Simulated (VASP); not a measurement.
Wanted: the native input for a VASP 6.6.1 run.

```
Task                   : single point
Functional             : PBE
Potentials or basis    : VASP PAW PBE potentials, release 64 (Al, As, Ga_d)
Cutoff                 : 520 eV
k mesh                 : 6 × 6 × 4
Occupations            : gaussian, width 0.01 eV
Spin                   : no spin polarisation
Dipole correction      : no
Further INCAR settings : ALGO = Normal; EDIFF = 1e-06; NBANDS = 21
```

The structure of AlGaAs2 lies in POSCAR:

```
AlGaAs2
1.0
    3.9788582431      0.0000000000      0.0000000000
    0.0000000000      3.9788582431      0.0000000000
    0.0000000000      0.0000000000      5.6054963266
Al As Ga
1 2 1
Direct
    0.0000000000      0.0000000000      0.0000000000
    0.0000000000      0.5000000000      0.2483757772
    0.5000000000      0.0000000000      0.7516242228
    0.5000000000      0.5000000000      0.5000000000
```

This cell differs from its parent crystal: volume changed by -6%.

One way to write it, as run:

INCAR

```
ALGO = Normal ; EDIFF = 1E-6
ENCUT = 520 ; GGA = PE
ISIF = 2 ; ISMEAR = 0
LASPH = T ; LCHARG = T
LELF = T ; LREAL = F
LVHAR = T ; LWAVE = F
NBANDS = 21 ; NELM = 60
PREC = Accurate ; SIGMA = 0.01
```

KPOINTS

```
k-points
0
Gamma
  6 6 4
```

Potentials or basis: VASP PAW PBE potentials, release 64 (Al, As, Ga_d).

Command:

```sh
$ cat potpaw_PBE.64/Al/POTCAR potpaw_PBE.64/As/POTCAR potpaw_PBE.64/Ga_d/POTCAR > POTCAR
$ mpirun -np 1 vasp_std > vasp.out
```

Results of the run:

```yaml
Pressure: 4.8 GPa
Largest_force: 0.015 eV/Å
Band_gap_on_the_k_mesh: 1.16 eV, indirect (least direct gap 1.24 eV)
```

Run time: 28 s on 1 thread of AMD EPYC 9R45 96-Core Processor (Zen 5) (shared host), peak memory 0.19 GiB.
